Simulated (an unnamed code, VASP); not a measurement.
**Two plane-wave programs on CdS**

The input INCAR:

```
SYSTEM = CdS
ALGO = Normal
EDIFF = 1E-6
ENCUT = 500
GGA = PE
GGA_COMPAT = .FALSE.
ISIF = 2
ISMEAR = 0
LASPH = .TRUE.
LCHARG = .TRUE.
LELF = .TRUE.
LREAL = .FALSE.
LVHAR = .TRUE.
LWAVE = .FALSE.
NBANDS = 26
NELM = 120
PREC = Accurate
SIGMA = 0.01
```

Contents of KPOINTS:

```
k-points
0
G
  6 6 4
  0 0 0
```

The input POSCAR:

```
CdS
1.0
    4.2094080512      0.0000000000      0.0000000000
   -2.1047040256      3.6454543072      0.0000000000
    0.0000000000      0.0000000000      6.7614101763
Cd S
2 2
Direct
    0.3333333333      0.6666666667     -0.0011950272
    0.6666666667      0.3333333333      0.4988049728
    0.3333333333      0.6666666667      0.3781950272
    0.6666666667      0.3333333333      0.8781950272
```

Input for the unnamed code:

```yaml
crystal:
  lattice:
    - [4.2094080631, 0.0, 0.0]
    - [-2.1047040315, 3.6454543175, 0.0]
    - [0.0, 0.0, 6.7614101596]
  atoms:
    - { symbol: Cd, position: [0.3333333333, 0.6666666667, -0.0011950264] }
    - { symbol: Cd, position: [0.6666666667, 0.3333333333, 0.4988049736] }
    - { symbol: S, position: [0.3333333333, 0.6666666667, 0.3781950264] }
    - { symbol: S, position: [0.6666666667, 0.3333333333, 0.8781950264] }
basis:
  ecutwfc: 420
kpoints:
  mp_grid: { grid: [6, 6, 4] }
  band_path:
    path:
      - [0.0, 0.0, 0.0]
      - [0.0, 0.0, 0.0]
      - [0.0, 0.0, 0.0]
      - [0.0, 0.0, 0.0]
      - [0.0, 0.0, 0.0]
      - [0.0, 0.0, 0.0]
      - [0.0, 0.0, 0.0]
      - [0.0, 0.0, 0.0]
      - [0.0, 0.0, 0.0]
      - [0.0, 0.0, 0.0]
      - [0.0, 0.0, 0.0]
      - [0.0, 0.0, 0.0]
      - [0.0, 0.0, 0.0]
      - [0.0, 0.0, 0.0]
      - [0.0, 0.0, 0.0]
      - [0.0, 0.0, 0.0]
      - [0.0, 0.0, 0.0]
      - [0.0, 0.0, 0.0]
      - [0.0, 0.0, 0.0]
      - [0.0, 0.0, 0.0]
      - [0.0, 0.0, 0.0]
      - [0.0, 0.0, 0.0]
      - [0.0, 0.0, 0.0]
      - [0.0, 0.0, 0.0]
      - [0.0, 0.0, 0.0]
      - [0.0, 0.0, 0.0]
      - [0.3, 0.0, 0.0]
      - [0.3166666667, 0.0, 0.0]
      - [0.3333333333, 0.0, 0.0]
      - [0.35, 0.0, 0.0]
      - [0.3666666667, 0.0, 0.0]
      - [0.3833333333, 0.0, 0.0]
      - [0.4, 0.0, 0.0]
      - [0.4166666667, 0.0, 0.0]
      - [0.4333333333, 0.0, 0.0]
      - [0.45, 0.0, 0.0]
      - [0.4666666667, 0.0, 0.0]
      - [0.4833333333, 0.0, 0.0]
      - [0.5, 0.0, 0.0]
      - [0.5, 0.0, 0.0]
      - [0.5, 0.0, 0.0416666667]
      - [0.5, 0.0, 0.0833333333]
      - [0.5, 0.0, 0.125]
      - [0.5, 0.0, 0.1666666667]
      - [0.5, 0.0, 0.2083333333]
      - [0.5, 0.0, 0.25]
      - [0.5, 0.0, 0.2916666667]
      - [0.5, 0.0, 0.3333333333]
      - [0.5, 0.0, 0.375]
      - [0.5, 0.0, 0.4166666667]
      - [0.5, 0.0, 0.4583333333]
      - [0.5, 0.0, 0.5]
      - [0.3333333333, 0.3333333333, 0.0]
      - [0.3333333333, 0.3333333333, 0.0]
      - [0.3333333333, 0.3333333333, 0.0]
      - [0.3333333333, 0.3333333333, 0.0]
      - [0.3333333333, 0.3333333333, 0.0]
      - [0.3333333333, 0.3333333333, 0.0]
      - [0.3333333333, 0.3333333333, 0.0]
      - [0.3333333333, 0.3333333333, 0.0]
      - [0.3333333333, 0.3333333333, 0.0]
      - [0.3333333333, 0.3333333333, 0.0]
      - [0.3333333333, 0.3333333333, 0.0]
      - [0.3333333333, 0.3333333333, 0.0]
      - [0.3333333333, 0.3333333333, 0.0]
      - [0.0, 0.0, 0.5]
      - [0.0, 0.0, 0.5]
      - [0.0, 0.0, 0.5]
      - [0.0, 0.0, 0.5]
      - [0.0, 0.0, 0.5]
      - [0.0, 0.0, 0.5]
      - [0.0, 0.0, 0.5]
      - [0.0, 0.0, 0.5]
      - [0.0, 0.0, 0.5]
      - [0.0, 0.0, 0.5]
      - [0.0, 0.0, 0.5]
      - [0.0, 0.0, 0.5]
      - [0.0, 0.0, 0.5]
    npoints: 1
hamiltonian:
  xc: pbe
  pseudopotentials: { kind: paw, paw: { folder: soft_1 } }
scf:
  occupations: { method: fixed }
  n_extra_bands: 6
output:
  eigenvalues: true
```

Alike in both runs: task single point; functional PBE; k mesh 6 × 6 × 4; no spin polarisation.

|  | VASP | unnamed code |
| --- | --- | --- |
| version | VASP 6.6.1 | unnamed code |
| potentials or method | VASP PAW PBE potentials, release 64 (Cd, S) | scalar-relativistic, plane waves, PAW |
| plane-wave cutoff (eV) | 500 | 420 |
| occupations | gaussian, width 0.01 eV | fixed |
| valence electrons in the cell | 36 | 52 |

|  | VASP | unnamed code | unnamed code less VASP |
| --- | --- | --- | --- |
| gap on the k mesh at the Fermi level (eV) | 1.14 | 1.14 | -0.002 |
| least direct gap on the mesh (eV) | 1.14 | 1.14 | -0.002 |

VASP's potentials hold 36 valence electrons a cell and the unnamed code's 52, so a difference there can come from the potentials and not from the codes.

How long it took:

- unnamed code: 1.6 s of wall time on 4 threads of an AMD EPYC 9R45 (Zen 5), started by `dft run input.yaml --threads 4 --pin off --max-ram 10240MiB --backend cpu --events-out ev --progress --plain --runs-dir out`.

Each time is that of a single run on a shared host, so it is rough. A time includes anything else that the run computed. The unnamed code was a development build.
